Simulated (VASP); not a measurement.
A run of VASP 6.6.1:

File INCAR:

```
SYSTEM = Cl
PREC = Accurate
ENCUT = 520
EDIFF = 1E-8
ISMEAR = -1
SIGMA = 0.08
LREAL = .FALSE.
LASPH = .TRUE.
NELM = 60
ALGO = Normal
ISIF = 2
LWAVE = .FALSE.
LCHARG = .FALSE.
GGA = PE
LEFG = .TRUE.
NBANDS = 14
```

File KPOINTS:

```
regular mesh
0
G
  14 14 14
  0 0 0
```

The input POSCAR:

```
Cl
1.0
    0.0000000000      3.2358498239      3.2358498239
    3.2358498239      0.0000000000      3.2358498239
    3.2358498239      3.2358498239      0.0000000000
Cl
2
Direct
    0.0000000000      0.0000000000      0.0000000000
    0.2500000000      0.2500000000      0.2500000000
```

Potentials or basis: VASP PAW PBE potentials, release 64 (Cl).

Run with:

```sh
$ cat potpaw_PBE.64/Cl/POTCAR > POTCAR
$ mpirun -np 1 vasp_std > vasp.out
```

Hardware: 1 thread of Intel(R) Xeon(R) Platinum 8259CL CPU @ 2.50GHz (Skylake/Cascade Lake), with other jobs on the host.

Q: How long does it take, and how much memory?

A: Run time: 66 s on 1 thread of Intel(R) Xeon(R) Platinum 8259CL CPU @ 2.50GHz (Skylake/Cascade Lake) (shared host), peak memory 0.23 GiB. Counts: scf iterations 12, k points 104.
